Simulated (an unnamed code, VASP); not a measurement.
## Two plane-wave programs on Si2C

```xyz
3
Lattice="-1.4733 1.4733 3.6459 1.4733 -1.4733 3.6459 1.4733 1.4733 -3.6459" Properties=species:S:1:pos:R:3 pbc="T T T"
Si    0.0000    0.0000    2.7702
Si    0.0000    0.0000    4.5217
C     0.0000    1.4733    1.8230
```

Alike in both runs: task relaxation of cell and atoms; functional PBE; k mesh 8 × 8 × 8; occupations gaussian, width 0.1 eV; no spin polarisation.

```csv
,VASP,unnamed code
version,VASP 6.6.1,unnamed code
potentials or method,"VASP PAW PBE potentials, release 64 (Si, C), cutoff 600 eV","scalar-relativistic, plane waves, PAW"
valence electrons in the cell,12,12
```

```csv
,VASP,unnamed code,unnamed code less VASP
"gap on the k mesh at the Fermi level, each at its own relaxed structure (eV)",none,none,-
relaxed volume (Å³/atom),13.69,13.70,+0.009
relaxed cell length with the largest relative difference (Å),4.960,4.965,+0.0046
```

A gap of «none» marks a metal or a gap that the smearing closes.

The k mesh is coarse, so the values compare programs but aren't converged. Noted on VASP's run: the volume moved by over 15 %.

Time and hardware:

- unnamed code: 23 s of wall time on 1 thread of an Arm Neoverse V2, started by `dft run input.yaml --threads 1 --pin off --max-ram 2560MiB --backend cpu --events-out ev --progress --plain --runs-dir out`.

Each run was timed once on a host shared with other jobs, which can slow it. The unnamed code's time covers its whole relaxation, of 10 steps. The unnamed code was a development build. These times show the scale of the cost.
